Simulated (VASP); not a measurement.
# BaS (Fm-3m) in VASP: elastic constants with LDA

Aim: the elastic constants of BaS with LDA.

Everything below comes from runs of VASP 6.6.1. Logs are shortened: lines on timing, memory, paths and dates and some standing lists are left out, and cuts for length are marked.

## (1) The cell of the first run

Symmetry: Fm-3m, No. 225, cubic system. The conventional cell has a = 6.272 Å, b = 6.272 Å, c = 6.272 Å, α = 90.00°, β = 90.00°, γ = 90.00°. Ba (site symmetry m-3m) has 6 S at 3.14 Å within 4.1 Å. S (site symmetry m-3m) has 6 Ba at 3.14 Å within 4.1 Å.

## (2) Elastic constants, LDA

INCAR reads:

```
ALGO     = Normal         # electronic algorithm
EDIFF    = 1E-8           # SCF threshold, eV
ENCUT    = 600            # plane-wave cutoff, eV
IBRION   = 6              # ionic algorithm
ISIF     = 3              # what is computed and relaxed
ISMEAR   = 0              # smearing method
LASPH    = T              # aspherical terms in the spheres
LCHARG   = F              # write CHGCAR
LREAL    = F              # projectors in reciprocal space
LWAVE    = F              # write WAVECAR
NBANDS   = 15             # bands
NELM     = 80             # most SCF steps
NFREE    = 2            
NSW      = 1              # ionic steps
POTIM    = 0.015          # step
PREC     = Accurate       # precision mode
SIGMA    = 0.01           # smearing width, eV
```

KPOINTS reads:

```
k-points
0
Gamma
  6 6 6
```

POSCAR reads:

```
BaS
1.0
    0.0000000000      3.1358147050      3.1358147050
    3.1358147050      0.0000000000      3.1358147050
    3.1358147050      3.1358147050      0.0000000000
Ba S
1 1
Direct
    0.0000000000      0.0000000000      0.0000000000
    0.5000000000      0.5000000000      0.5000000000
```

Potentials or basis: VASP PAW LDA potentials, release 64 (Ba_sv, S).

Command:

```sh
> cat potpaw_LDA.64/Ba_sv/POTCAR potpaw_LDA.64/S/POTCAR > POTCAR
> mpirun -np 1 vasp_std > vasp.out
```

OUTCAR:

```text
EDIFF = 1E-8
   ENCUT = 600
   IBRION = 6
   ISIF = 3
   ISMEAR = 0
   LASPH = T
   LREAL = F
   NELM = 80
   NFREE = 2
   NSW = 1
   POTIM = 0.015
   PREC = Accurate

 ion  position               nearest neighbor table
   1  0.000  0.000  0.000-   2 3.14   2 3.14   2 3.14   2 3.14   2 3.14   2 3.14
   2  0.500  0.500  0.500-   1 3.14   1 3.14   1 3.14   1 3.14   1 3.14   1 3.14

  LATTYP: Found a face centered cubic cell.
 ALAT       =     6.2716294100

  Lattice vectors:

 A1 = (   0.0000000000,   3.1358147050,   3.1358147050)
 A2 = (   3.1358147050,   0.0000000000,   3.1358147050)
 A3 = (   3.1358147050,   3.1358147050,   0.0000000000)

Analysis of symmetry for initial positions (statically):
=====================================================================
 Subroutine PRICEL returns:
 Original cell was already a primitive cell.

 Routine SETGRP: Setting up the symmetry group for a
 face centered cubic supercell.

 Subroutine GETGRP returns: Found 48 space group operations
 (whereof 48 operations were pure point group operations)
 out of a pool of 48 trial point group operations.

The static configuration has the point symmetry O_h .

Analysis of symmetry for dynamics (positions and initial velocities):
=====================================================================
 Subroutine PRICEL returns:
 Original cell was already a primitive cell.

 Routine SETGRP: Setting up the symmetry group for a
 face centered cubic supercell.

 Subroutine GETGRP returns: Found 48 space group operations
 (whereof 48 operations were pure point group operations)
 out of a pool of 48 trial point group operations.

The dynamic configuration has the point symmetry O_h .

 Subroutine INISYM returns: Found 48 space group operations
 (whereof 48 operations are pure point group operations),
 and found     1 'primitive' translations

----------------------------------------------------------------------------------------

                                     Primitive cell

  volume of cell :      61.6710

  direct lattice vectors                    reciprocal lattice vectors
     0.000000000  3.135814705  3.135814705    -0.159448197  0.159448197  0.159448197
     3.135814705  0.000000000  3.135814705     0.159448197 -0.159448197  0.159448197
     3.135814705  3.135814705  0.000000000     0.159448197  0.159448197 -0.159448197

  length of vectors
     4.434711685  4.434711685  4.434711685     0.276172378  0.276172378  0.276172378

  position of ions in fractional coordinates (direct lattice)
     0.000000000  0.000000000  0.000000000
     0.500000000  0.500000000  0.500000000

  ion indices of the primitive-cell ions
   primitive index   ion index
                 1           1
                 2           2

----------------------------------------------------------------------------------------

 KPOINTS: k-points

Automatic generation of k-mesh.
 Grid dimensions read from file:
 generate k-points for:    6    6    6

 Generating k-lattice:

  Cartesian coordinates                     Fractional coordinates (reciprocal lattice)
    -0.026574699  0.026574699  0.026574699     0.166666667  0.000000000  0.000000000
     0.026574699 -0.026574699  0.026574699     0.000000000  0.166666667  0.000000000
     0.026574699  0.026574699 -0.026574699     0.000000000  0.000000000  0.166666667

  Length of vectors
     0.046028730  0.046028730  0.046028730

  Shift w.r.t. Gamma in fractional coordinates (k-lattice)
     0.000000000  0.000000000  0.000000000

[... 211 lines left out ...]
      7       1.4775      2.00000
      8       1.4775      2.00000
      9       4.9549      0.00000
     10       5.0865      0.00000
     11       5.1957      0.00000
     12       5.1957      0.00000
     13       6.1551      0.00000
     14       6.2346      0.00000
[... 401 lines left out ...]
      2     -10.2671      2.00000
      3      -9.8318      2.00000
      4      -9.6814      2.00000
      5      -8.3602      2.00000
      6       0.6353      2.00000
      7       0.9058      2.00000
      8       1.0369      2.00000
      9       3.9753      0.00000
     10       7.6181      0.00000
     11       8.0162      0.00000
     12       8.3647      0.00000
     13       8.6549      0.00000
     14       9.5936      0.00000
     15      10.5996      0.00000

 [... further k-points ...]

[... ionic steps 4 to 14 ...]

--------------------------------------- Ionic step       15  -------------------------------------------

 number of electron      15.9999998 magnetization

------------------------ aborting loop because EDIFF is reached ----------------------------------------
[... 67 lines left out ...]
--------------------------------------- Ionic step       17  -------------------------------------------

 number of electron      15.9999999 magnetization

 Free energy of the ion-electron system (eV)
  ---------------------------------------------------
  ext. energy  EPLUGINS =         0.00000000
  ---------------------------------------------------
  free energy    TOTEN  =       -11.17214369 eV

  energy without entropy =      -11.17214369  energy(sigma->0) =      -11.17214369

 E-fermi :   1.5933     XC(G=0):  -9.2161

 val. band max:        1.5416105650   @ k =   0.0000   0.0000   0.0000
 cond. band min:       3.3388849526   @ k =   0.0000   0.5000   0.5000
 fundamental gap:      1.7972743876
 Fermi energy:         1.5933385155

 k-point     1 :       0.0000    0.0000    0.0000
  band No.  band energies     occupation
      1     -24.2985      2.00000
      2      -9.3640      2.00000
      3      -9.3633      2.00000
      4      -9.3633      2.00000
      5      -8.8594      2.00000
      6       1.5415      2.00000
      7       1.5415      2.00000
      8       1.5416      2.00000
      9       5.1267      0.00000
     10       5.2405      0.00000
     11       5.2410      0.00000
     12       5.2410      0.00000
     13       6.2862      0.00000
     14       6.2871      0.00000
[... 401 lines left out ...]
      2     -10.3624      2.00000
      3      -9.8101      2.00000
      4      -9.4937      2.00000
      5      -7.8787      2.00000
      6       0.1500      2.00000
      7       0.6434      2.00000
      8       1.0194      2.00000
      9       5.4469      0.00000
     10       6.9124      0.00000
     11       7.8610      0.00000
     12       8.0791      0.00000
     13       9.9118      0.00000
     14      10.2660      0.00000
     15      11.9625      0.00000

 [... further k-points ...]

------------------------ aborting loop because EDIFF is reached ----------------------------------------

  FORCE on cell =-STRESS in cart. coord.  units (eV):
  Direction    XX          YY          ZZ          XY          YZ          ZX
  --------------------------------------------------------------------------------------
  -------------------------------------------------------------------------------------
  Total        0.3082615      0.3031128      0.3031128     -0.0000000      0.0000000      0.0000000
  in kB        8.0084544      7.8746953      7.8746953     -0.0000000      0.0000000      0.0000000
  external PRESSURE =       7.9192816 kB  Pullay stress =       0.0000000 kB
[... 17 lines left out ...]
  FREE ENERGIE OF THE ION-ELECTRON SYSTEM (eV)
  ---------------------------------------------------
  free  energy   TOTEN  =       -11.1721436908 eV

  energy  without entropy=      -11.1721436908  energy(sigma->0) =      -11.17214369

 INTERNAL STRAIN TENSORS FROM STRAINED CELLS
 ============================================

 INTERNAL STRAIN TENSOR FOR ION    1 for displacements in x,y,z  (eV/Angst):
          X           Y           Z          XY          YZ          ZX
  --------------------------------------------------------------------------------
  x     0.00000    -0.00000    -0.00000     0.00000    -0.00000     0.00000
  y    -0.00000     0.00000     0.00000     0.00000    -0.00000    -0.00000
  z    -0.00000     0.00000    -0.00000    -0.00000     0.00000     0.00000

 INTERNAL STRAIN TENSORS FROM DISPLACED ATOMS
 ============================================

 INTERNAL STRAIN TENSOR FOR ION    1 for displacements in x,y,z  (eV/Angst):
          X           Y           Z          XY          YZ          ZX
  --------------------------------------------------------------------------------
  x     0.00000     0.00000     0.00000     0.00000     0.00000     0.00000
  y     0.00000     0.00000     0.00000     0.00000     0.00000     0.00000
  z     0.00000     0.00000     0.00000     0.00000     0.00000     0.00000

 INTERNAL STRAIN TENSOR FOR ION    2 for displacements in x,y,z  (eV/Angst):
          X           Y           Z          XY          YZ          ZX
  --------------------------------------------------------------------------------
  x     0.00000     0.00000     0.00000     0.00000     0.00000     0.00000
  y     0.00000     0.00000     0.00000     0.00000     0.00000     0.00000
  z     0.00000     0.00000     0.00000     0.00000     0.00000     0.00000

 Eigenvectors and eigenvalues of the dynamical matrix
 ----------------------------------------------------

   1 f  =    4.745860 THz    29.819119 2PiTHz  158.304857 cm-1    19.627292 meV
             X         Y         Z           dx          dy          dz
      0.000000  0.000000  0.000000     0.000000    0.435101   -0.000000
      3.135815  3.135815  3.135815     0.000000   -0.900382   -0.000000
[... 21 lines left out ...]
   6 f/i=    0.000081 THz     0.000511 2PiTHz    0.002713 cm-1     0.000336 meV
             X         Y         Z           dx          dy          dz
      0.000000  0.000000  0.000000    -0.860472   -0.263492   -0.029111
      3.135815  3.135815  3.135815    -0.415815   -0.127330   -0.014068

--------------------------------------------------------------------------------------------------------

 ELASTIC MODULI CONTR FROM IONIC RELAXATION (kBar)
 Direction    XX          YY          ZZ          XY          YZ          ZX
 --------------------------------------------------------------------------------
 XX           0.0000      0.0000      0.0000      0.0000      0.0000      0.0000
 YY           0.0000      0.0000      0.0000      0.0000      0.0000      0.0000
 ZZ           0.0000      0.0000      0.0000      0.0000      0.0000      0.0000
 XY           0.0000      0.0000      0.0000      0.0000      0.0000      0.0000
 YZ           0.0000      0.0000      0.0000      0.0000      0.0000      0.0000
 ZX           0.0000      0.0000      0.0000      0.0000      0.0000      0.0000
 --------------------------------------------------------------------------------

 TOTAL ELASTIC MODULI (kBar)
 Direction    XX          YY          ZZ          XY          YZ          ZX
 --------------------------------------------------------------------------------
 XX        1251.2151    172.5651    172.5651     -0.0000     -0.0000     -0.0000
 YY         172.5651   1251.2151    172.5651      0.0000     -0.0000      0.0000
 ZZ         172.5651    172.5651   1251.2151     -0.0000      0.0000      0.0000
 XY          -0.0000      0.0000     -0.0000    182.7998      0.0000      0.0000
 YZ          -0.0000     -0.0000      0.0000      0.0000    182.7998      0.0000
 ZX          -0.0000      0.0000      0.0000      0.0000      0.0000    182.7998
 --------------------------------------------------------------------------------
```

Wall time 6.3 min (1 thread of Intel Xeon Platinum 8259CL at 2.50GHz (Skylake/Cascade Lake), shared host); peak memory 0.26 GiB.

Results:

| Property | Result |
| --- | --- |
| Elastic constants C11, C12, C44 | 126, 18, 18 GPa |
| Voigt bulk modulus | 54 GPa |
| Highest phonon frequency at Γ, LO-TO splitting left out | 158 cm⁻¹ |

Phonon frequencies in cm⁻¹ (negative: imaginary):
```
              q point        frequencies
(0.000, 0.000, 0.000)  0 0 0 158 158 158
```

Elastic tensor in Voigt notation (GPa, in the Cartesian axes of the cell as first typed):
```
126  18  18   0   0   0
 18 126  18   0   0   0
 18  18 126   0   0   0
  0   0   0  18   0   0
  0   0   0   0  18   0
  0   0   0   0   0  18
```

Clamped-ion elastic tensor (GPa):
```
126  18  18   0   0   0
 18 126  18   0   0   0
 18  18 126   0   0   0
  0   0   0  18   0   0
  0   0   0   0  18   0
  0   0   0   0   0  18
```

On the elastic constants: the cell is under a pressure of 0.79 GPa, the mean of the first three numbers on OUTCAR's first "in kB" line. That line isn't among those quoted here. With IBRION = 6, VASP's tables follow a convention in which the nine constants of the upper-left block (C11, C12, …, C33) lack the cell's pressure, while stability, moduli and sound speeds follow from the slopes of stress against strain, which include it. So 0.79 GPa was added to those nine, and the others, such as C44, are unchanged. That makes C11 126 GPa in place of 125, and the Voigt bulk modulus 54 GPa in place of 53. The table in the OUTCAR excerpt is as VASP printed it.

Caveat: spin-orbit coupling is left out, which moves the levels of the heavy elements.
